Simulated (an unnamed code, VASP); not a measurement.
CsI: VASP beside the unnamed code

The input INCAR:

```
ALGO = Normal
EDIFF = 1E-6
ENCUT = 500
GGA = RE
GGA_COMPAT = F
ISIF = 2
ISMEAR = -1
IVDW = 13
LASPH = T
LCHARG = F
LREAL = F
LWAVE = F
NBANDS = 15
NELM = 120
PREC = Accurate
SIGMA = 0.05
```

Contents of KPOINTS:

```
k-points
0
Gamma
  6 6 6
```

The input POSCAR:

```
CsI
1.0
    4.5667000000      0.0000000000      0.0000000000
    0.0000000000      4.5667000000      0.0000000000
    0.0000000000      0.0000000000      4.5667000000
Cs I
1 1
Direct
    0.0000000000      0.0000000000      0.0000000000
    0.5000000000      0.5000000000      0.5000000000
```

Contents of input.yaml:

```yaml
crystal:
  lattice:
    - [4.5667, 0.0, 0.0]
    - [0.0, 4.5667, 0.0]
    - [0.0, 0.0, 4.5667]
  atoms:
    - { symbol: Cs, position: [0.0, 0.0, 0.0] }
    - { symbol: I, position: [0.5, 0.5, 0.5] }
hamiltonian:
  xc: revpbe
  pseudopotentials: { kind: paw }
  dispersion: d4
kpoints:
  mp_grid: { grid: [6, 6, 6] }
scf:
  occupations: { method: fermi_dirac, width: 0.05 }
output:
  forces: true
  stress: true
  eigenvalues: true
  write_density: true
  write_potential: true
  elf: true
  volumetric_format: npy
```

Alike in both runs: task single point; functional revPBE; dispersion D4; k mesh 6 × 6 × 6; occupations fermi-dirac, width 0.05 eV; no spin polarisation.

|  | VASP | unnamed code |
| --- | --- | --- |
| version | VASP 6.6.1 | unnamed code |
| potentials or method | VASP PAW PBE potentials, release 64 (Cs_sv, I) | unnamed-code PAW |
| plane-wave cutoff (eV) | 500 | 420 |
| valence electrons in the cell | 16 | 26 |

The unnamed code gave:

| Item | Value |
| --- | --- |
| gap on the k mesh at the Fermi level (eV) | 4.11 |
| least direct gap on the mesh (eV) | 4.20 |
| pressure (GPa) | 0.7 |

Q: Which values does VASP return?

A: gap on the k mesh at the Fermi level (eV): 4.10; least direct gap on the mesh (eV): 4.19; pressure (GPa): 0.8.

VASP's potentials were made for PBE, not for revPBE. VASP's potentials hold 16 valence electrons a cell and the unnamed code's 26, so a difference there can come from the potentials and not from the codes.

Spin-orbit coupling is off throughout.

How long it took:

|  | VASP | unnamed code |
| --- | --- | --- |
| wall time | not given | 1.3 s |
| run on | 1 core | 2 threads |
| processor | Intel Xeon 6975P-C (Granite Rapids) | Arm Neoverse V2 |
| launch command | `mpirun -np 1 vasp_std > vasp.out` | `dft run input.yaml --threads 2 --pin off --max-ram 5120MiB --backend cpu --events-out ev --progress --plain --runs-dir out` |

Each time is that of a single run on a host shared with other jobs, which can slow it. A run may also have computed things that aren't shown. The unnamed code was a development build. These times show the scale of the cost.
